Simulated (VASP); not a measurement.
Here is a VASP 6.6.1 calculation.

The input INCAR:

```
SYSTEM = Cu
  ALGO = Normal
  DIPOL = 0.5 0.5 0.500
  EDIFF = 1E-6
  ENCUT = 520
  GGA = PE
  GGA_COMPAT = .False.
  IDIPOL = 3
  ISIF = 2
  ISMEAR = 0
  LASPH = .True.
  LCHARG = .True.
  LDIPOL = .True.
  LELF = .True.
  LREAL = .False.
  LVACPOTAV = .True.
  LVHAR = .True.
  LWAVE = .False.
  NBANDS = 60
  NELM = 120
  NELMDL = -8
  PREC = Accurate
  SIGMA = 0.1
```

The input KPOINTS:

```
k-points
0
Gamma
  16 16 1
  0 0 0
```

File POSCAR:

```
Cu
1.0
    2.5950818870      0.0000000000      0.0000000000
    0.0000000000      2.5950818870      0.0000000000
    0.0000000000      0.0000000000     29.6800000000
Cu
9
Direct
    0.0000000000      0.0000000000      0.2612855971
    0.5000000000      0.5000000000      0.3195074783
    0.0000000000      0.0000000000      0.3799027316
    0.5000000000      0.5000000000      0.4399702001
    0.0000000000      0.0000000000      0.4999999948
    0.5000000000      0.5000000000      0.5600297906
    0.0000000000      0.0000000000      0.6200972640
    0.5000000000      0.5000000000      0.6804925297
    0.0000000000      0.0000000000      0.7387144139
```

Potentials or basis: VASP PAW PBE potentials, release 64 (Cu).

Launch:

```bash
$ cat potpaw_PBE.64/Cu/POTCAR > POTCAR
$ mpirun -np 1 vasp_std > vasp.out
```

**Question.** What does it give for the band gap on the k mesh?

**Answer.** Zero (an odd number of electrons rules out a gap without spin polarisation).

**Question.** What does it give for the largest force?

**Answer.** 0.027 eV/Å.

Forces in eV/Å, atoms in the order of the input:
```
Cu   0.000  0.000 -0.027
Cu   0.000  0.000  0.000
Cu   0.000  0.000 -0.002
Cu   0.000  0.000 -0.001
Cu   0.000  0.000  0.000
Cu   0.000  0.000  0.001
Cu   0.000  0.000  0.002
Cu   0.000  0.000  0.000
Cu   0.000  0.000  0.027
```

Run time: the PBE single point behind this (9 atoms in its input) took 32 min of wall time on one MPI rank of Intel Xeon 8259CL. The host was shared with other jobs.
